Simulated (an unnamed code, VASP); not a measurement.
## Two plane-wave programs on KRbF2

Contents of INCAR:

```
  ALGO = Normal
  EDIFF = 1E-7
  ENCUT = 520
  GGA = PE
  ISIF = 2
  ISMEAR = 0
  LASPH = True
  LCHARG = False
  LREAL = False
  LWAVE = False
  NBANDS = 24
  NELM = 100
  PREC = Accurate
  SIGMA = 0.01
```

KPOINTS

```
k-points
0
Gamma
  6 6 6
```

POSCAR

```
KRbF2
1.0
    1.9523310129      1.1271788358      6.3916242988
   -1.9523310129      1.1271788358      6.3916242988
    0.0000000000     -2.2543576716      6.3916242988
K Rb F
1 1 2
Direct
    1.0000000000      0.0000000000      0.0000000000
    0.5000000000      0.5000000000      0.5000000000
    0.2543184339      0.2543184339      0.2543184339
    0.7456815661      0.7456815661      0.7456815661
```

Input for the unnamed code:

```yaml
crystal:
  lattice:
    - [1.9523310129, 1.1271788358, 6.3916242988]
    - [-1.9523310129, 1.1271788358, 6.3916242988]
    - [0.0, -2.2543576716, 6.3916242988]
  atoms:
    - { symbol: K, position: [1.0, 0.0, 0.0] }
    - { symbol: Rb, position: [0.5, 0.5, 0.5] }
    - { symbol: F, position: [0.2543184339, 0.2543184339, 0.2543184339] }
    - { symbol: F, position: [0.7456815661, 0.7456815661, 0.7456815661] }
kpoints:
  mp_grid: { grid: [6, 6, 6] }
hamiltonian:
  xc: pbe
scf:
  occupations: { method: fixed }
  n_extra_bands: 5
output:
  forces: true
  stress: true
  eigenvalues: true
```

Alike in both runs: task single point; functional PBE; k mesh 6 × 6 × 6; no spin polarisation.

```csv
,VASP,unnamed code
version,VASP 6.6.1,unnamed code
potentials or method,"VASP PAW PBE potentials, release 64 (K_sv, Rb_sv, F)","plane waves, PAW"
plane-wave cutoff (eV),520,420
occupations,"gaussian, width 0.01 eV",fixed
valence electrons in the cell,32,32
```

|  | VASP | unnamed code | unnamed code less VASP |
| --- | --- | --- | --- |
| gap on the k mesh at the Fermi level (eV) | 5.85 | 5.87 | +0.017 |
| pressure (GPa) | 0.9 | 0.9 | 0.00 |
| rms of the force components (eV/Å) | 0.004 | 0.006 | +0.0015 |

Atom by atom the forces differ by 0.001 eV/Å (rms over components).

Time and hardware:

|  | unnamed code | VASP |
| --- | --- | --- |
| wall time | 1.7 s | not given |
| run on | 2 threads | 1 core |
| processor | Arm Neoverse V1 | Intel Xeon Platinum 8488C (Sapphire Rapids) |
| launch command | `dft run input.yaml --threads 2 --pin off --max-ram 2764MiB --backend cpu --events-out ev --progress --plain --runs-dir out` | `mpirun -np 1 vasp_std > vasp.out` |

Each time is that of a single run on a host shared with other jobs, which can slow it. A run may also have computed things that aren't shown. The unnamed code was a development build.
